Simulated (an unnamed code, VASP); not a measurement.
Two plane-wave programs on TeS2

```
Te S
1.0
     0.00000    2.82356    2.82356
     2.82356    0.00000    2.82356
     2.82356    2.82356    0.00000
Te S
1 2
Direct
  0.00000 0.00000 0.00000
  0.25000 0.25000 0.25000
  0.75000 0.75000 0.75000
```

Alike in both runs: task relaxation of cell and atoms; functional PBE; k mesh 10 × 10 × 10; occupations fermi-dirac, width 0.03 eV; no spin polarisation.

```csv
,VASP,unnamed code
version,VASP 6.6.1,unnamed code
potentials or method,"VASP PAW PBE potentials, release 64 (Te, S)","PAW with the unnamed code's default frozen-core files, scalar-relativistic"
plane-wave cutoff (eV),600,420
valence electrons in the cell,18,28
```

The unnamed code gave:

```
relaxed volume (Å³/atom)                                     : 23.47
relaxed cell length with the largest relative difference (Å) : 4.635
```

**Question.** Estimate VASP's values.

**Answer.** Relaxed volume (Å³/atom): 23.41; relaxed cell length with the largest relative difference (Å): 4.631.

VASP's potentials hold 18 valence electrons a cell and the unnamed code's 28, so a difference there can come from the potentials and not from the codes.

Neither program's run includes spin-orbit coupling. Noted on VASP's run: the volume moved by over 15 %.
